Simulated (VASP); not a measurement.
# LaSi2B2 (I4/mmm) in VASP: single point with PBE

Aim: the single point of LaSi2B2 with PBE.

Program: VASP 6.6.1. These are calculated values, not measurements. Logs are shortened: lines on timing, memory, paths and dates and some standing lists are left out, and cuts for length are marked.

## 1. The cell of the first run

The structure is tetragonal, space group I4/mmm (No. 139). The conventional cell has a = 3.935 Å, b = 3.935 Å, c = 10.149 Å, α = 90.00°, β = 90.00°, γ = 90.00°. Within 3.3 Å of B (site symmetry -4m2) lie 4 Si at 2.37 Å and 4 B at 2.78 Å and 4 La at 3.21 Å. Si (site symmetry 4mm) has 4 B at 2.37 Å and 1 Si at 2.42 Å and 4 La at 3.03 Å within 3.1 Å. Within 4.0 Å of La (site symmetry 4/mmm) lie 10 Si at 3.03 to 3.87 Å and 8 B at 3.21 Å and 4 La at 3.94 Å.

## 2. Single point, PBE

POSCAR

```
LaSi2B2
1.0
    0.0000000000      3.9350280000      0.0000000000
    3.9350280000      0.0000000000      0.0000000000
    1.9675140000      1.9675140000     -5.0746930000
B Si La
2 2 1
Direct
    0.7500000000      0.2500000000      0.5000000000
    0.2500000000      0.7500000000      0.5000000000
    0.3810000000      0.3810000000      0.2380000000
    0.6190000000      0.6190000000      0.7620000000
    0.0000000000      0.0000000000      0.0000000000
```

INCAR.step1

```
PREC = Accurate ; ENCUT = 420
EDIFF = 1E-6 ; ISMEAR = -1
SIGMA = 0.1 ; LREAL = False
LASPH = True ; NELM = 200
ALGO = Normal ; ISIF = 2
LWAVE = False ; LCHARG = True
LMAXMIX = 6 ; GGA = PE
NBANDS = 20 ; GGA_COMPAT = False
NEDOS = 2001 ; LORBIT = 11
```

KPOINTS.step1

```
Automatic mesh
0
Gamma
  9 9 9
```

INCAR.step2

```
PREC = Accurate ; ENCUT = 420
EDIFF = 1E-6 ; ISMEAR = -5
SIGMA = 0.1 ; LREAL = False
LASPH = True ; NELM = 200
ALGO = Normal ; ISIF = 2
LWAVE = False ; LCHARG = False
LMAXMIX = 6 ; GGA = PE
LORBIT = 11 ; NEDOS = 2001
ICHARG = 11 ; GGA_COMPAT = False
```

KPOINTS.step2

```
Automatic mesh
0
Gamma
  14 14 14
```

Potentials or basis: VASP PAW PBE potentials, release 64 (B, Si, La).

Run with:

```console
$ cat potpaw_PBE.64/B/POTCAR potpaw_PBE.64/Si/POTCAR potpaw_PBE.64/La/POTCAR > POTCAR
$ cp INCAR.step1 INCAR
$ cp KPOINTS.step1 KPOINTS
$ mpirun -np 1 vasp_std > vasp.out
$ cp INCAR.step2 INCAR
$ cp KPOINTS.step2 KPOINTS
$ mpirun -np 1 vasp_std > vasp.out
```

OUTCAR:

```text
PREC = Accurate
   ENCUT = 420
   EDIFF = 1E-6
   ISMEAR = -5
   LREAL = False
   LASPH = True
   NELM = 200
   ISIF = 2
   GGA = PE
   LORBIT = 11
   ICHARG = 11

 ion  position               nearest neighbor table
   1  0.750  0.250  0.500-   3 2.37   3 2.37   4 2.37   4 2.37
   2  0.250  0.750  0.500-   3 2.37   3 2.37   4 2.37   4 2.37
   3  0.381  0.381  0.238-   1 2.37   2 2.37   2 2.37   1 2.37   4 2.42   5 3.03   5 3.03   5 3.03
                             5 3.03
   4  0.619  0.619  0.762-   2 2.37   1 2.37   1 2.37   2 2.37   3 2.42   5 3.03   5 3.03   5 3.03
                             5 3.03
   5  0.000  0.000  0.000-   4 3.03   4 3.03   4 3.03   3 3.03   4 3.03   3 3.03   3 3.03   3 3.03

  LATTYP: Found a body centered tetragonal cell.
 ALAT       =     3.9350280000
 C/A-ratio  =     2.5792411134

  Lattice vectors:

 A1 = (  -1.9675140000,   1.9675140000,   5.0746930000)
 A2 = (   1.9675140000,  -1.9675140000,   5.0746930000)
 A3 = (   1.9675140000,   1.9675140000,  -5.0746930000)

Analysis of symmetry for initial positions (statically):
=====================================================================
 Subroutine PRICEL returns:
 Original cell was already a primitive cell.

 Routine SETGRP: Setting up the symmetry group for a
 body centered tetragonal supercell.

 Subroutine GETGRP returns: Found 16 space group operations
 (whereof 16 operations were pure point group operations)
 out of a pool of 16 trial point group operations.

The static configuration has the point symmetry D_4h.

Analysis of symmetry for dynamics (positions and initial velocities):
=====================================================================
 Subroutine PRICEL returns:
 Original cell was already a primitive cell.

 Routine SETGRP: Setting up the symmetry group for a
 body centered tetragonal supercell.

 Subroutine GETGRP returns: Found 16 space group operations
 (whereof 16 operations were pure point group operations)
 out of a pool of 16 trial point group operations.

The dynamic configuration has the point symmetry D_4h.

 Subroutine INISYM returns: Found 16 space group operations
 (whereof 16 operations are pure point group operations),
 and found     1 'primitive' translations

----------------------------------------------------------------------------------------

                                     Primitive cell

  volume of cell :      78.5788

  direct lattice vectors                    reciprocal lattice vectors
     0.000000000  3.935028000  0.000000000     0.000000000  0.254127798  0.098528128
     3.935028000  0.000000000  0.000000000     0.254127798  0.000000000  0.098528128
     1.967514000  1.967514000 -5.074693000     0.000000000  0.000000000 -0.197056255

  length of vectors
     3.935028000  3.935028000  5.787463324     0.272559589  0.272559589  0.197056255

  position of ions in fractional coordinates (direct lattice)
     0.750000000  0.250000000  0.500000000
     0.250000000  0.750000000  0.500000000
     0.381000000  0.381000000  0.238000000
     0.619000000  0.619000000  0.762000000
     0.000000000  0.000000000  0.000000000

  ion indices of the primitive-cell ions
   primitive index   ion index
                 1           1
                 2           2
                 3           3
                 4           4
                 5           5

----------------------------------------------------------------------------------------

 KPOINTS: Automatic mesh

Automatic generation of k-mesh.
 Grid dimensions read from file:
 generate k-points for:   14   14   14

 Generating k-lattice:

  Cartesian coordinates                     Fractional coordinates (reciprocal lattice)
     0.000000000  0.018151986  0.007037723     0.071428571  0.000000000  0.000000000
     0.018151986  0.000000000  0.007037723     0.000000000  0.071428571  0.000000000
     0.000000000  0.000000000 -0.014075447     0.000000000  0.000000000  0.071428571

  Length of vectors
     0.019468542  0.019468542  0.014075447

  Shift w.r.t. Gamma in fractional coordinates (k-lattice)
     0.000000000  0.000000000  0.000000000

 TETIRR: Found   7833 inequivalent tetrahedra from    16464

 Subroutine IBZKPT returns following result:
 ===========================================

 Found    244 irreducible k-points:

 Following reciprocal coordinates:
            Coordinates               Weight
  0.000000  0.000000  0.000000      1.000000
  0.071429  0.000000  0.000000      8.000000
  0.142857  0.000000  0.000000      8.000000
  0.214286  0.000000  0.000000      8.000000
  0.285714  0.000000  0.000000      8.000000
  0.357143  0.000000  0.000000      8.000000
[... 16 lines left out ...]
  0.214286  0.142857  0.000000     16.000000
  0.285714  0.142857  0.000000     16.000000
 [... further k-points ...]
   k-points           NKPTS =    244   k-points in BZ     NKDIM =    244   number of bands    NBANDS=     16
   number of dos      NEDOS =   2001   number of ions     NIONS =      5
   total plane-waves  NPLWV =  31360
   dimension x,y,z NGX =    28 NGY =   28 NGZ =   40
   dimension x,y,z NGXF=    56 NGYF=   56 NGZF=   80
   ions per type =               2   2   1
   NGX,Y,Z   is equivalent  to a cutoff of  11.83, 11.83, 11.49 a.u.
   NGXF,Y,Z  is equivalent  to a cutoff of  23.66, 23.66, 22.98 a.u.
 SYSTEM =  unknown system
   PREC   = accura    normal or accurate (medium, high low for compatibility)
   ISTART =      0    job   : 0-new  1-cont  2-samecut
   ICHARG =     11    charge: 1-file 2-atom 10-const
   ISPIN  =      1    spin polarized calculation?
   LNONCOLLINEAR =      F non collinear calculations
   LSORBIT =      F    spin-orbit coupling
   LASPH  =      T    aspherical Exc in radial PAW
   ENCUT  =  420.0 eV  30.87 Ry    5.56 a.u.   6.58  6.58  9.67*2*pi/ulx,y,z
   NELM   =    200;   NELMIN=  2; NELMDL=  0     # of ELM steps
   EDIFF  = 0.1E-05   stopping-criterion for ELM
   LREAL  =      F    real-space projection
   EDIFFG = 0.1E-04   stopping-criterion for IOM
   NSW    =      0    number of steps for IOM
   IBRION =     -1    ionic relax: 0-MD 1-quasi-New 2-CG
   NFREE  =      0    steps in history (QN), initial steepest desc. (CG)
   ISIF   =      2    stress and relaxation
   ISYM   =      2    0-nonsym 1-usesym 2-fastsym
   POTIM  = 0.5000    time-step for ionic-motion
   TEBEG  =    0.0;   TEEND  =   0.0 temperature during run
   PSTRESS=    0.0 pullay stress
   NELECT =      25.0000    total number of electrons
   NUPDOWN=      -1.0000    fix difference up-down
   EMIN   =  10.00;   EMAX   =-10.00  energy-range for DOS
   EFERMI =   0.00;   METHOD = LEGACY
   ISMEAR =    -5;   SIGMA  =   0.10  broadening in eV -4-tet -1-fermi 0-gaus
   EFERMI_NEDOS =   21; number of points for ismear=-14 and -15
   IALGO  =     38    algorithm
   IMIX   =      4    mixing-type and parameters
     AMIX     =   0.40;   BMIX     =  1.00
     AMIX_MAG =   1.60;   BMIX_MAG =  1.00
  volume/ion in A,a.u.               =      15.72       106.06
  Fermi-wavevector in a.u.,A,eV,Ry     =   1.117600  2.111958 16.994079  1.249030
  Thomas-Fermi vector in A             =   2.254224
   LORBIT       =     11    0 simple, 1 ext, 2 COOP (PROOUT), +10 PAW based schemes
   GGA     = PE    functional components
   LHFCALC =     F    Hartree Fock is set to
   AEXX    =    0.0000 exact exchange contribution
   IVDW    =     0    specifies the selected vdW correction
   LEPSILON=     F    determine dielectric tensor
   LRPA    =     F    only Hartree local field effects (RPA)
 non-spin polarized calculation
 Fermi weights with tetrahedron method with Bloechl corrections
  energy-cutoff  :      420.00
  volume of cell :       78.58
 maximum number of plane-waves:      1573

 number of electron      25.0000000 magnetization

 Free energy of the ion-electron system (eV)
  ---------------------------------------------------
  ext. energy  EPLUGINS =         0.00000000
  ---------------------------------------------------
  free energy    TOTEN  =       -27.26919943 eV

  energy without entropy =      -27.26919943  energy(sigma->0) =      -27.26919943

 E-fermi :   8.7521     XC(G=0): -10.8055

 val. band max:        8.8195206378   @ k =  -0.4286   0.3571  -0.0000
 cond. band min:       8.6268603750   @ k =   0.2143   0.2143   0.0000
 fundamental gap:     -0.1926602628
 Fermi energy:         8.7521182635

 k-point     1 :       0.0000    0.0000    0.0000
  band No.  band energies     occupation
      1     -23.6214      2.00000
      2      -7.6257      2.00000
      3      -7.3346      2.00000
      4      -7.3346      2.00000
      5      -3.3053      2.00000
      6       1.5961      2.00000
[... 8 lines left out ...]
     15      11.2444      0.00000
     16      11.2743      0.00000

 k-point     2 :       0.0714    0.0000    0.0000
  band No.  band energies     occupation
      1     -23.6189      2.00000
      2      -7.6219      2.00000
      3      -7.3870      2.00000
      4      -7.3299      2.00000
      5      -3.2259      2.00000
      6       1.4690      2.00000
[... 8 lines left out ...]
     15      11.2085      0.00000
     16      11.2295      0.00000

 k-point     3 :       0.1429    0.0000    0.0000
  band No.  band energies     occupation
      1     -23.6120      2.00000
      2      -7.6126      2.00000
      3      -7.5256      2.00000
      4      -7.3168      2.00000
      5      -3.0022      2.00000
      6       1.2146      2.00000
[... 8 lines left out ...]
     15      10.9797      0.00000
     16      11.1416      0.00000

 k-point     4 :       0.2143    0.0000    0.0000
  band No.  band energies     occupation
      1     -23.6019      2.00000
      2      -7.7182      2.00000
      3      -7.5905      2.00000
      4      -7.2978      2.00000
      5      -2.6673      2.00000
      6       0.8778      2.00000
[... 8 lines left out ...]
     15      10.7512      0.00000
     16      10.7986      0.00000

 k-point     5 :       0.2857    0.0000    0.0000
  band No.  band energies     occupation
      1     -23.5907      2.00000
      2      -7.9083      2.00000
      3      -7.5717      2.00000
      4      -7.2764      2.00000
      5      -2.2571      2.00000
      6       0.4725      2.00000
[... 8 lines left out ...]
     15      10.1893      0.00000
     16      10.7647      0.00000

 k-point     6 :       0.3571    0.0000    0.0000
  band No.  band energies     occupation
      1     -23.5805      2.00000
      2      -8.0685      2.00000
      3      -7.5529      2.00000
      4      -7.2570      2.00000
      5      -1.8042      2.00000
      6       0.0372      2.00000
[... 8 lines left out ...]
     15       9.5081      0.00000
     16      10.8161      0.00000
[... 267 lines left out ...]
 k-point    21 :      -0.0714    0.0714    0.0000
  band No.  band energies     occupation
      1     -23.6165      2.00000
      2      -7.6131      2.00000
      3      -7.3977      2.00000
      4      -7.3651      2.00000
      5      -3.1691      2.00000
      6       1.6954      2.00000
[... 8 lines left out ...]
     15      11.1970      0.00000
     16      11.2101      0.00000

 k-point    22 :       0.1429    0.1429    0.0000
  band No.  band energies     occupation
      1     -23.6026      2.00000
      2      -7.6186      2.00000
      3      -7.5371      2.00000
      4      -7.4517      2.00000
      5      -2.6687      2.00000
      6       0.7797      2.00000
[... 8 lines left out ...]
     15      10.1201      0.00000
     16      10.5992      0.00000

 k-point    23 :       0.2143    0.1429    0.0000
  band No.  band energies     occupation
      1     -23.5927      2.00000
      2      -7.7003      2.00000
      3      -7.5862      2.00000
      4      -7.4546      2.00000
      5      -2.3509      2.00000
      6       0.5692      2.00000
[... 8 lines left out ...]
     15      10.0198      0.00000
     16      10.3928      0.00000

 k-point    24 :       0.2857    0.1429    0.0000
  band No.  band energies     occupation
      1     -23.5817      2.00000
      2      -7.8721      2.00000
      3      -7.5691      2.00000
      4      -7.4292      2.00000
      5      -1.9755      2.00000
      6       0.3146      2.00000
[... 8 lines left out ...]
     15      10.2183      0.00000
     16      10.3804      0.00000

 [... further k-points ...]

------------------------ aborting loop because EDIFF is reached ----------------------------------------

  FORCE on cell =-STRESS in cart. coord.  units (eV):
  Direction    XX          YY          ZZ          XY          YZ          ZX
  --------------------------------------------------------------------------------------
  -------------------------------------------------------------------------------------
  Total       -1.5543020     -1.5543020     -7.4499700      0.0000000      0.0000000      0.0000000
  in kB      -31.6913369    -31.6913369   -151.9006666      0.0000000      0.0000000      0.0000000
  external PRESSURE =     -71.7611134 kB  Pullay stress =       0.0000000 kB

 VOLUME and BASIS-vectors are now :
 -----------------------------------------------------------------------------
  energy-cutoff  :      420.00
  volume of cell :       78.58
      direct lattice vectors                 reciprocal lattice vectors
     0.000000000  3.935028000  0.000000000     0.000000000  0.254127798  0.098528128
     3.935028000  0.000000000  0.000000000     0.254127798  0.000000000  0.098528128
     1.967514000  1.967514000 -5.074693000     0.000000000  0.000000000 -0.197056255

 POSITION                                       TOTAL-FORCE (eV/Angst)
 -----------------------------------------------------------------------------------
      1.96751      3.93503     -2.53735         0.000000      0.000000     -0.000000
      3.93503      1.96751     -2.53735        -0.000000      0.000000     -0.000000
      1.96751      1.96751     -1.20778        -0.000000     -0.000000     -2.888899
      3.93503      3.93503     -3.86692         0.000000      0.000000      2.888899
      0.00000      0.00000      0.00000         0.000000     -0.000000     -0.000000
 -----------------------------------------------------------------------------------
    total drift:                               -0.000000      0.000000      0.000000

  FREE ENERGIE OF THE ION-ELECTRON SYSTEM (eV)
  ---------------------------------------------------
  free  energy   TOTEN  =       -27.2691994303 eV

  energy  without entropy=      -27.2691994303  energy(sigma->0) =      -27.26919943

 total charge

# of ion       s       p       d       f       tot
--------------------------------------------------
    1        0.721   0.806   0.000   0.000   1.527
    2        0.721   0.806   0.000   0.000   1.527
    3        0.773   0.829   0.000   0.000   1.602
    4        0.773   0.829   0.000   0.000   1.602
    5        2.014   5.622   0.838   0.221   8.695
--------------------------------------------------
tot          5.002   8.893   0.838   0.221  14.954
```

It took 4.8 min on 1 thread of Intel Xeon (Emerald Rapids), shared host; peak memory 0.42 GiB.

Results:

```yaml
Valence_electrons_inside_the_program's_atomic_spheres: B 1.53; Si 1.60; La 8.70
```

Caveat: spin-orbit coupling is left out, which moves the levels of the heavy elements; an odd number of electrons without spin polarisation forces a metal; a magnetic or distorted state may lie lower.
